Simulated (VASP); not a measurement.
Here is a VASP 6.6.1 calculation.

INCAR

```
ALGO = Normal
EDIFF = 1E-6
ENCUT = 500
GGA = PS
GGA_COMPAT = F
ISIF = 2
ISMEAR = 0
IVDW = 13
LASPH = T
LCHARG = F
LREAL = F
LWAVE = F
NBANDS = 13
NELM = 120
PREC = Accurate
SIGMA = 0.1
```

The input KPOINTS:

```
k-points
0
Gamma
  9 9 9
```

The input POSCAR:

```
Pb
1.0
    0.0000000000      2.4429533074      2.4429533074
    2.4429533074      0.0000000000      2.4429533074
    2.4429533074      2.4429533074      0.0000000000
Pb
1
Direct
    0.0000000000      0.0000000000      0.0000000000
```

Potentials or basis: VASP PAW PBE potentials, release 64 (Pb_d).

Launch:

```bash
$ cat potpaw_PBE.64/Pb_d/POTCAR > POTCAR
$ mpirun -np 1 vasp_std > vasp.out
```

(1) Predict the band gap on the k mesh.

(2) What does it give for the dispersion energy per atom?

(3) Estimate the pressure.

## Answers

(1) zero (bands 7 and 8 overlap by 9.36 eV).

(2) -0.263 eV.

(3) -0.1 GPa.

Caveat: the PAW data sets were made with another functional, which shifts forces and pressure a little; spin-orbit coupling is left out, which moves the levels of the heavy elements.

The PBEsol+D4 single point behind this needed 10 s on one MPI rank of Intel Xeon 8481C. The host was shared with other jobs.
